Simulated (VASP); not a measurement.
## Ga3Se: single point with PBE

Crystal: Ga3Se.

```xyz
4
Lattice="4.4325 0.0000 0.0000 0.0000 4.4325 0.0000 0.0000 0.0000 4.4325" Properties=species:S:1:pos:R:3 pbc="T T T"
Ga    0.0000    2.2162    2.2162
Ga    2.2062    0.0000    2.2162
Ga    2.2162    2.2162    0.0000
Se    0.0000    0.0000    0.0000
```

| Property | Result |
| --- | --- |
| Program | VASP 6.6.1 |
| Task | single point |
| Functional | PBE |
| Potentials or basis | VASP PAW PBE potentials, release 64 (Ga_d, Se) |
| Cutoff | 500 eV |
| k mesh | 5 × 5 × 5 |
| Occupations | gaussian, width 0.05 eV |
| Spin | no spin polarisation |
| Dipole correction | no |
| Further INCAR settings | ALGO = Normal; EDIFF = 1e-06; NBANDS = 30 |

```
Pressure               : -0.4 GPa
Largest force          : 0.011 eV/Å
Band gap on the k mesh : zero (an odd number of electrons rules out a gap without spin polarisation)
```

Forces in eV/Å, atoms in the order of the input:
```
Ga  -0.011  0.000  0.000
Ga   0.009  0.000  0.000
Ga   0.005  0.000  0.000
Se  -0.004  0.000  0.000
```

Levels at points of the mesh, in eV from the Fermi level:
```csv
k point,band 19,band 20,band 21,band 22,band 23,band 24,band 25,band 26
"(0.00, 0.00, 0.00)",-3.75,-3.75,-2.86,-2.86,1.59,1.59,1.59,4.39
```

It took 42 s on 1 thread of Intel(R) Xeon(R) Platinum 8375C CPU @ 2.90GHz (Ice Lake), on a shared host, peak memory 0.21 GiB.
